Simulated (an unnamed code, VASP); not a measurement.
# Two plane-wave programs on InSb

The input INCAR:

```
SYSTEM = InSb
ALGO     = Normal         ! electronic algorithm
EDIFF    = 1E-6           ! SCF threshold, eV
ENCUT    = 520            ! plane-wave cutoff, eV
GGA      = PS             ! functional
ISIF     = 2              ! what is computed and relaxed
ISMEAR   = 0              ! smearing method
LASPH    = .TRUE.         ! aspherical terms in the spheres
LCHARG   = .TRUE.         ! write CHGCAR
LELF     = .TRUE.         ! ELF
LREAL    = .FALSE.        ! projectors in reciprocal space
LVHAR    = .TRUE.       
LWAVE    = .FALSE.        ! write WAVECAR
NBANDS   = 16             ! bands
NELM     = 60             ! most SCF steps
PREC     = Accurate       ! precision mode
SIGMA    = 0.05           ! smearing width, eV
```

KPOINTS

```
k-points
0
G
  8 8 8
  0 0 0
```

POSCAR

```
InSb
1.0
    0.0162988430      3.2597685936      3.2597685936
    3.2760674366      0.0000000000      3.2760674366
    3.2597685936      3.2597685936      0.0162988430
In Sb
1 1
Direct
    0.0000000000      0.0000000000      0.0000000000
    0.7500000000      0.7500000000      0.7500000000
```

Input for the unnamed code:

```yaml
crystal:
  lattice:
    - [0.016298843, 3.2597685936, 3.2597685936]
    - [3.2760674366, 0.0, 3.2760674366]
    - [3.2597685936, 3.2597685936, 0.016298843]
  atoms:
    - { symbol: In, position: [0.0, 0.0, 0.0] }
    - { symbol: Sb, position: [0.75, 0.75, 0.75] }
basis:
  ecutwfc: 420
  ecutrho_ratio: 4
kpoints:
  mp_grid: { grid: [8, 8, 8] }
hamiltonian:
  xc: pbesol
scf:
  occupations: { method: gaussian, width: 0.05 }
output:
  forces: true
  stress: true
  eigenvalues: true
```

Change from the starting cell: strain e5 = +0.01, atoms carried along.

Alike in both runs: task single point; functional PBEsol; k mesh 8 × 8 × 8; occupations gaussian, width 0.05 eV; no spin polarisation.

|  | VASP | unnamed code |
| --- | --- | --- |
| version | VASP 6.6.1 | unnamed code |
| potentials or method | VASP PAW PBE potentials, release 64 (In_d, Sb), cutoff 520 eV | scalar-relativistic, plane waves, PAW |
| valence electrons in the cell | 18 | 28 |

The unnamed code gave:

```
pressure (GPa)                                                : 0.0
traceless stress, the component that is largest in VASP (GPa) : -0.45
rms of the force components (eV/Å)                            : 0.042
```

Question: Estimate VASP's values.

Answer: Pressure (GPa): 0.0; traceless stress, the component that is largest in VASP (GPa): -0.45; rms of the force components (eV/Å): 0.043.

VASP's potentials were made for PBE, not for PBEsol. Atom by atom the forces differ by 0.000 eV/Å (rms over components). With one functional, cell and mesh, what is left measures potentials, basis and numerics. VASP's potentials hold 18 valence electrons a cell and the unnamed code's 28, so a difference there can come from the potentials and not from the codes.

Spin-orbit coupling is off throughout.
